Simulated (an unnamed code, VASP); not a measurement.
InSb: VASP beside the unnamed code

```
In Sb
1.0
     4.64532    0.00000    0.00000
    -2.32266    4.02297    0.00000
     0.00000    0.00000   19.04912
In Sb
2 2
Direct
  0.33333 0.66667 0.27689
  0.11111 0.44444 0.51704
  0.66667 0.33333 0.23623
  0.44444 0.11111 0.47638
```

Alike in both runs: task single point; functional PBE; dispersion D3(BJ); k mesh 6 × 6 × 1; occupations gaussian, width 0.05 eV; no spin polarisation.

|  | VASP | unnamed code |
| --- | --- | --- |
| version | VASP 6.6.1 | unnamed code |
| potentials or method | VASP PAW PBE potentials, release 64 (In_d, Sb), cutoff 400 eV | scalar-relativistic, plane waves, PAW |
| valence electrons in the cell | 36 | 56 |

The unnamed code gave:

```
gap on the k mesh at the Fermi level (eV) : 0.20
least direct gap on the mesh (eV)         : 0.21
rms of the force components (eV/Å)        : 0.083
```

Estimate VASP's values.

gap on the k mesh at the Fermi level (eV): 0.18; least direct gap on the mesh (eV): 0.20; rms of the force components (eV/Å): 0.084.

VASP's potentials hold 36 valence electrons a cell and the unnamed code's 56, so a difference there can come from the potentials and not from the codes.

Spin-orbit coupling is off throughout.

Time and hardware:

- unnamed code: 19 s of wall time on 1 thread of an Arm Neoverse V2, started by `dft run input.yaml --threads 1 --pin off --max-ram 3072MiB --backend cpu --events-out ev --progress --plain --runs-dir out`.

Each time is that of a single run on a host shared with other jobs, which can slow it. A run may also have computed things that aren't shown. The unnamed code was a development build. These times show the scale of the cost.
